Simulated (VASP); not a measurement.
## GeCN2: single point with PBEsol

Crystal: GeCN2.

```
Ge C N
1.0
     1.79379    1.03565    4.97118
    -1.79379    1.03565    4.97118
     0.00000   -2.07129    4.97118
Ge C N
1 1 2
Direct
  0.00000 0.00000 0.00000
  0.50000 0.50000 0.50000
  0.41610 0.41610 0.41610
  0.58390 0.58390 0.58390
```

* Program: VASP 6.6.1
* Task: single point
* Functional: PBEsol
* Potentials or basis: VASP PAW PBE potentials, release 64 (Ge_d, C, N)
* Cutoff: 600 eV
* k mesh: 6 × 6 × 6
* Occupations: gaussian, width 0.05 eV
* Spin: no spin polarisation

```yaml
Pressure: -6.0 GPa
Largest_force: 0.691 eV/Å
Band_gap_on_the_k_mesh: 1.00 eV (least direct gap 2.00 eV)
```

Forces in eV/Å, atoms in the order of the input:
```
Ge   0.000  0.000  0.000
C    0.000  0.000  0.000
N    0.000  0.000  0.691
N    0.000  0.000 -0.691
```

Stress tensor (GPa, compression positive):
```
 -3.76   0.00   0.00
  0.00  -3.76   0.00
  0.00   0.00 -10.54
```

Levels at points of the mesh, in eV from the valence-band top:
| k point | band 10 | band 11 | band 12 | band 13 | band 14 | band 15 | band 16 | band 17 | band 18 | band 19 |
| --- | --- | --- | --- | --- | --- | --- | --- | --- | --- | --- |
| (0.00, 0.00, 0.00) | -5.07 | -5.07 | -2.15 | -1.86 | -1.86 | 2.46 | 3.20 | 3.20 | 4.89 | 7.10 |
| (0.50, 0.00, 0.00) | -5.47 | -5.24 | -3.88 | -3.27 | -3.17 | 2.75 | 4.88 | 5.12 | 5.40 | 5.71 |
| (0.50, 0.50, 0.00) | -6.40 | -5.76 | -5.70 | -1.73 | -0.02 | 1.97 | 1.98 | 3.92 | 6.31 | 6.53 |
| (0.50, 0.50, 0.50) | -5.06 | -5.06 | -1.95 | -1.95 | -1.11 | 1.00 | 4.73 | 4.73 | 4.86 | 4.86 |

It took 91 s on 1 thread of Intel(R) Xeon(R) Processor (Emerald Rapids), with other jobs on the host, peak memory 0.34 GiB.

Caveat: the stress differs along the axes, from -11 to -4 GPa; the PAW data sets were made with another functional, which shifts forces and pressure a little. A k mesh can miss the band edges.
